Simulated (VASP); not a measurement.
# Sn3O (P6_322) in VASP: a series of runs

Sn3O is run at these levels: PBE; tasks: single point.

Everything below comes from runs of VASP 6.6.1. Logs are shortened: lines on timing, memory, paths and dates and some standing lists are left out, and cuts for length are marked.

**1. The cell of the first run**

It takes space group P6_322 (No. 182, hexagonal). Conventional cell: a = 5.869 Å, b = 5.869 Å, c = 6.015 Å, α = 90.00°, β = 90.00°, γ = 120.00°. Sn (site symmetry 2) has 2 O at 2.47 Å and 12 Sn at 3.36 to 3.61 Å within 3.7 Å. O (site symmetry 32) has 6 Sn at 2.47 Å within 3.3 Å.

**2. Single point, PBE (22.43 Å³/atom)**

Contents of INCAR:

```
SYSTEM = Sn3O
PREC = Accurate
ENCUT = 520
EDIFF = 1E-7
ISMEAR = -1
SIGMA = 0.15
LREAL = .False.
LASPH = .True.
NELM = 60
ALGO = Normal
ISIF = 2
LWAVE = .False.
LCHARG = .True.
GGA = PE
LELF = .True.
LVHAR = .True.
NBANDS = 58
```

Contents of KPOINTS:

```
regular mesh
0
Gamma
  6 6 6
  0 0 0
```

Contents of POSCAR:

```
Sn3O
1.0
    5.8693247556      0.0000000000      0.0000000000
   -2.9346623778      5.0829843414      0.0000000000
    0.0000000000      0.0000000000      6.0145995416
Sn O
6 2
Direct
    0.3301712640      0.0000000000      0.0000000000
    0.3301712640      0.3301712640      0.5000000000
    0.0000000000      0.3301712640      0.0000000000
    0.6698287360      0.0000000000      0.5000000000
    0.6698287360      0.6698287360      0.0000000000
    0.0000000000      0.6698287360      0.5000000000
    0.3333333333      0.6666666667      0.2500000000
    0.6666666667      0.3333333333      0.7500000000
```

Potentials or basis: VASP PAW PBE potentials, release 64 (Sn_d, O).

Launch:

```sh
$ cat potpaw_PBE.64/Sn_d/POTCAR potpaw_PBE.64/O/POTCAR > POTCAR
$ mpirun -np 1 vasp_std > vasp.out
```

OUTCAR:

```text
SYSTEM = Sn3O
   PREC = Accurate
   ENCUT = 520
   EDIFF = 1E-7
   ISMEAR = -1
   LREAL = .False.
   LASPH = .True.
   NELM = 60
   ISIF = 2
   GGA = PE

 ion  position               nearest neighbor table
   1  0.330  0.000  0.000-   7 2.47   8 2.47   3 3.36   5 3.36   3 3.40   5 3.40   3 3.40   5 3.40
                             2 3.58   6 3.58   2 3.58   6 3.58   4 3.61   4 3.61
   2  0.330  0.330  0.500-   7 2.47   8 2.47   6 3.36   4 3.36   4 3.40   6 3.40   6 3.40   4 3.40
                             1 3.58   1 3.58   3 3.58   3 3.58   5 3.61   5 3.61
   3  0.000  0.330  0.000-   8 2.47   7 2.47   5 3.36   1 3.36   1 3.40   5 3.40   5 3.40   1 3.40
                             4 3.58   4 3.58   2 3.58   2 3.58   6 3.61   6 3.61
   4  0.670  0.000  0.500-   8 2.47   7 2.47   2 3.36   6 3.36   6 3.40   2 3.40   2 3.40   6 3.40
                             3 3.58   5 3.58   5 3.58   3 3.58   1 3.61   1 3.61
   5  0.670  0.670  0.000-   8 2.47   7 2.47   3 3.36   1 3.36   1 3.40   3 3.40   3 3.40   1 3.40
                             4 3.58   4 3.58   6 3.58   6 3.58   2 3.61   2 3.61
   6  0.000  0.670  0.500-   7 2.47   8 2.47   2 3.36   4 3.36   4 3.40   2 3.40   2 3.40   4 3.40
                             1 3.58   1 3.58   5 3.58   5 3.58   3 3.61   3 3.61
   7  0.333  0.667  0.250-   1 2.47   6 2.47   3 2.47   4 2.47   2 2.47   5 2.47
   8  0.667  0.333  0.750-   4 2.47   3 2.47   6 2.47   1 2.47   5 2.47   2 2.47

  LATTYP: Found a hexagonal cell.
 ALAT       =     5.8693247556
 C/A-ratio  =     1.0247515331

  Lattice vectors:

 A1 = (   5.8693247556,   0.0000000000,   0.0000000000)
 A2 = (  -2.9346623778,   5.0829843414,   0.0000000000)
 A3 = (   0.0000000000,   0.0000000000,   6.0145995416)

Analysis of symmetry for initial positions (statically):
=====================================================================
 Subroutine PRICEL returns:
 Original cell was already a primitive cell.

 Routine SETGRP: Setting up the symmetry group for a
 hexagonal supercell.

 Subroutine GETGRP returns: Found 12 space group operations
 (whereof  6 operations were pure point group operations)
 out of a pool of 24 trial point group operations.

The static configuration has the point symmetry D_3 .
 The point group associated with its full space group is D_6 .

Analysis of symmetry for dynamics (positions and initial velocities):
=====================================================================
 Subroutine PRICEL returns:
 Original cell was already a primitive cell.

 Routine SETGRP: Setting up the symmetry group for a
 hexagonal supercell.

 Subroutine GETGRP returns: Found 12 space group operations
 (whereof  6 operations were pure point group operations)
 out of a pool of 24 trial point group operations.

The dynamic configuration has the point symmetry D_3 .
 The point group associated with its full space group is D_6 .

[... 117 lines left out ...]
   ISYM   =      2    0-nonsym 1-usesym 2-fastsym
   POTIM  = 0.5000    time-step for ionic-motion
   TEBEG  =    0.0;   TEEND  =   0.0 temperature during run
   PSTRESS=    0.0 pullay stress
   NELECT =      96.0000    total number of electrons
   NUPDOWN=      -1.0000    fix difference up-down
   EMIN   =  10.00;   EMAX   =-10.00  energy-range for DOS
   EFERMI =   0.00;   METHOD = LEGACY
   ISMEAR =    -1;   SIGMA  =   0.15  broadening in eV -4-tet -1-fermi 0-gaus
   EFERMI_NEDOS =   21; number of points for ismear=-14 and -15
   IALGO  =     38    algorithm
   IMIX   =      4    mixing-type and parameters
     AMIX     =   0.40;   BMIX     =  1.00
     AMIX_MAG =   1.60;   BMIX_MAG =  1.00
  volume/ion in A,a.u.               =      22.43       151.36
  Fermi-wavevector in a.u.,A,eV,Ry     =   1.329007  2.511460 24.031432  1.766260
  Thomas-Fermi vector in A             =   2.458202
   LORBIT       =      0    0 simple, 1 ext, 2 COOP (PROOUT), +10 PAW based schemes
   GGA     = PE    functional components
   LHFCALC =     F    Hartree Fock is set to
   AEXX    =    0.0000 exact exchange contribution
   IVDW    =     0    specifies the selected vdW correction
   LEPSILON=     F    determine dielectric tensor
   LRPA    =     F    only Hartree local field effects (RPA)
 non-spin polarized calculation
  energy-cutoff  :      520.00
  volume of cell :      179.44
 maximum number of plane-waves:      4858
 NGX is ok and might be reduce to    48
   NGX = 21   NGY = 21   NGZ = 23

 number of electron      96.0000008 magnetization

 Free energy of the ion-electron system (eV)
  ---------------------------------------------------
  ext. energy  EPLUGINS =         0.00000000
  ---------------------------------------------------
  free energy    TOTEN  =       -35.01905725 eV

  energy without entropy =      -34.70934238  energy(sigma->0) =      -34.86419982

 E-fermi :   7.7315     XC(G=0): -10.3999

 val. band max:        7.7127289462   @ k =   0.0000   0.0000   0.0000
 cond. band min:       7.7336513333   @ k =   0.1667   0.1667   0.3333
 fundamental gap:      0.0209223871
 Fermi energy:         7.7314580750

 k-point     1 :       0.0000    0.0000    0.0000
  band No.  band energies     occupation
      1     -14.0555      2.00000
      2     -14.0026      2.00000
      3     -13.9229      2.00000
      4     -13.9141      2.00000
      5     -13.9141      2.00000
      6     -13.9099      2.00000
[... 1453 lines left out ...]
     57      11.7020      0.00000
     58      11.7020      0.00000

 [... further k-points ...]
[... 5 lines left out ...]
  --------------------------------------------------------------------------------------
  -------------------------------------------------------------------------------------
  Total        1.1960243      1.1960243      1.2202504      0.0000000      0.0000000      0.0000000
  in kB       10.6791569     10.6791569     10.8954682      0.0000000      0.0000000      0.0000000
  external PRESSURE =      10.7512607 kB  Pullay stress =       0.0000000 kB

 VOLUME and BASIS-vectors are now :
 -----------------------------------------------------------------------------
  energy-cutoff  :      520.00
  volume of cell :      179.44
      direct lattice vectors                 reciprocal lattice vectors
     5.869324756  0.000000000  0.000000000     0.170377350  0.098367409  0.000000000
    -2.934662378  5.082984341  0.000000000     0.000000000  0.196734818  0.000000000
     0.000000000  0.000000000  6.014599542     0.000000000  0.000000000  0.166262108

 POSITION                                       TOTAL-FORCE (eV/Angst)
 -----------------------------------------------------------------------------------
      1.93788      0.00000      0.00000        -0.006220     -0.000000      0.000000
      0.96894      1.67826      3.00730        -0.003110     -0.005386      0.000000
     -0.96894      1.67826      0.00000         0.003110     -0.005386      0.000000
      3.93144      0.00000      3.00730         0.006220     -0.000000     -0.000000
      1.96572      3.40473      0.00000         0.003110      0.005386     -0.000000
     -1.96572      3.40473      3.00730        -0.003110      0.005386     -0.000000
     -0.00000      3.38866      1.50365        -0.000000     -0.000000      0.000000
      2.93466      1.69433      4.51095        -0.000000     -0.000000      0.000000
 -----------------------------------------------------------------------------------
    total drift:                                0.000000     -0.000000     -0.000000

  FREE ENERGIE OF THE ION-ELECTRON SYSTEM (eV)
  ---------------------------------------------------
  free  energy   TOTEN  =       -35.0190572550 eV

  energy  without entropy=      -34.7093423751  energy(sigma->0) =      -34.86419982
```

OSZICAR:

```text
N       E                     dE             d eps       ncg     rms          rms(c)
DAV:   1     0.122077929364E+04    0.12208E+04   -0.45452E+04  3416   0.263E+03
DAV:   2     0.199651642648E+03   -0.10211E+04   -0.99276E+03  3248   0.732E+02
DAV:   3    -0.170045051884E+02   -0.21666E+03   -0.20606E+03  3578   0.251E+02
DAV:   4    -0.385776782422E+02   -0.21573E+02   -0.20882E+02  3768   0.764E+01
DAV:   5    -0.393025854344E+02   -0.72491E+00   -0.72064E+00  3630   0.149E+01    0.125E+01
DAV:   6    -0.354529377555E+02    0.38496E+01   -0.21358E+01  4912   0.336E+01    0.801E+00
DAV:   7    -0.349890082267E+02    0.46393E+00   -0.54416E+00  3628   0.967E+00    0.301E+00
DAV:   8    -0.350518166190E+02   -0.62808E-01   -0.14127E+00  3956   0.371E+00    0.117E+00
DAV:   9    -0.350355079571E+02    0.16309E-01   -0.16927E-01  4488   0.243E+00    0.109E+00
DAV:  10    -0.350182732115E+02    0.17235E-01   -0.86107E-02  4728   0.158E+00    0.179E-01
DAV:  11    -0.350192867915E+02   -0.10136E-02   -0.15294E-02  3760   0.514E-01    0.175E-01
DAV:  12    -0.350190734423E+02    0.21335E-03   -0.33003E-03  4304   0.204E-01    0.381E-02
DAV:  13    -0.350190608948E+02    0.12547E-04   -0.30134E-04  4030   0.106E-01    0.180E-02
DAV:  14    -0.350190616747E+02   -0.77989E-06   -0.54405E-05  3368   0.278E-02    0.154E-02
DAV:  15    -0.350190572064E+02    0.44682E-05   -0.20405E-05  3886   0.211E-02    0.325E-03
DAV:  16    -0.350190573041E+02   -0.97632E-07   -0.44677E-06  3164   0.878E-03    0.325E-03
DAV:  17    -0.350190572550E+02    0.49105E-07   -0.15543E-07  2230   0.276E-03
   1 F= -.35019057E+02 E0= -.34864200E+02  d E =-.309715E+00
```

stdout:

```text
POSCAR found type information on POSCAR SnO
 POSCAR found :  2 types and       8 ions
 scaLAPACK will be used
 LDA part: xc-table for (Slater+PW92), standard interpolation
 POSCAR, INCAR and KPOINTS ok, starting setup
 FFT: planning ... GRIDC
 FFT: planning ... GRID_SOFT
 FFT: planning ... GRID
 WAVECAR not read
 entering main loop
```

Run time: 3.4 min. Hardware: 1 thread of Intel Xeon 6975P-C (Granite Rapids), shared host; peak memory 0.43 GiB.

What came out:

* Free energy: -35.0191 eV
* Pressure: 1.1 GPa
* Largest force: 0.006 eV/Å
* Band gap on the k mesh: zero (bands 48 and 49 overlap by 1.20 eV)

Forces on the atoms (eV/Å):
```
Sn  -0.006  0.000  0.000
Sn  -0.003 -0.005  0.000
Sn   0.003 -0.005  0.000
Sn   0.006  0.000  0.000
Sn   0.003  0.005  0.000
Sn  -0.003  0.005  0.000
O    0.000  0.000  0.000
O    0.000  0.000  0.000
```

Caveat: spin-orbit coupling is left out, which moves the levels of the heavy elements.

**3. Single point, PBE**

This run uses another cell than the first one, of 22.89 Å³/atom.

Contents of INCAR:

```
SYSTEM = Sn3O
ALGO     = Normal         ! electronic algorithm
EDIFF    = 1E-6           ! SCF threshold, eV
ENCUT    = 520            ! plane-wave cutoff, eV
GGA      = PE             ! functional
ISIF     = 2              ! what is computed and relaxed
ISMEAR   = -1             ! smearing method
LASPH    = .TRUE.         ! aspherical terms in the spheres
LCHARG   = .FALSE.        ! write CHGCAR
LREAL    = .FALSE.        ! projectors in reciprocal space
LWAVE    = .FALSE.        ! write WAVECAR
NBANDS   = 58             ! bands
NELM     = 80             ! most SCF steps
PREC     = Accurate       ! precision mode
SIGMA    = 0.15           ! smearing width, eV
```

Contents of KPOINTS:

```
k-points
0
G
  6 6 6
  0 0 0
```

Contents of POSCAR:

```
Sn3O
1.0
    5.9106795192      0.0000000000      0.0000000000
   -2.9553397596      5.1187986173      0.0000000000
    0.0000000000      0.0000000000      6.0517655792
Sn O
6 2
Direct
    0.3320199648      0.0000000000      0.0000000000
    0.3320199648      0.3320199648      0.5000000000
    0.0000000000      0.3320199648      0.0000000000
    0.6679800352      0.0000000000      0.5000000000
    0.6679800352      0.6679800352      0.0000000000
    0.0000000000      0.6679800352      0.5000000000
    0.3333333333      0.6666666667      0.2500000000
    0.6666666667      0.3333333333      0.7500000000
```

Potentials or basis: VASP PAW PBE potentials, release 64 (Sn_d, O).

Launch:

```sh
$ cat potpaw_PBE.64/Sn_d/POTCAR potpaw_PBE.64/O/POTCAR > POTCAR
$ mpirun -np 1 vasp_std > vasp.out
```

It took 4.3 min on 1 thread of Intel Xeon 6975P-C (Granite Rapids), shared host; peak memory 0.43 GiB.

Results (log left out):

```yaml
Free_energy: -35.0326 eV
Pressure: 0.0 GPa
Largest_force: 0.006 eV/Å
Band_gap_on_the_k_mesh: zero (bands 48 and 49 overlap by 1.14 eV)
```

Forces on the atoms (eV/Å):
```
Sn  -0.006  0.000  0.000
Sn  -0.003 -0.005  0.000
Sn   0.003 -0.005  0.000
Sn   0.006  0.000  0.000
Sn   0.003  0.005  0.000
Sn  -0.003  0.005  0.000
O    0.000  0.000  0.000
O    0.000  0.000  0.000
```

Levels at points of the mesh, in eV from the Fermi level:
```
           k point  band 45  band 46  band 47  band 48  band 49  band 50  band 51  band 52
(0.00, 0.00, 0.00)    -2.31    -2.16    -0.91    -0.91    -0.44    -0.44    -0.02     1.59
(0.50, 0.00, 0.00)    -1.97    -1.47    -1.08    -0.06     0.14     0.89     1.13     2.58
(0.00, 0.00, 0.50)    -0.92    -0.92    -0.87    -0.87    -0.54    -0.54     0.46     0.46
(0.50, 0.00, 0.50)    -1.79    -1.79     0.49     0.49     1.42     1.42     1.65     1.65
```

Caveat: spin-orbit coupling is left out, which moves the levels of the heavy elements.

(Continued in part 2 of 2.)

The gap in the log of VASP goes by the Fermi energy; the results here count the filled bands.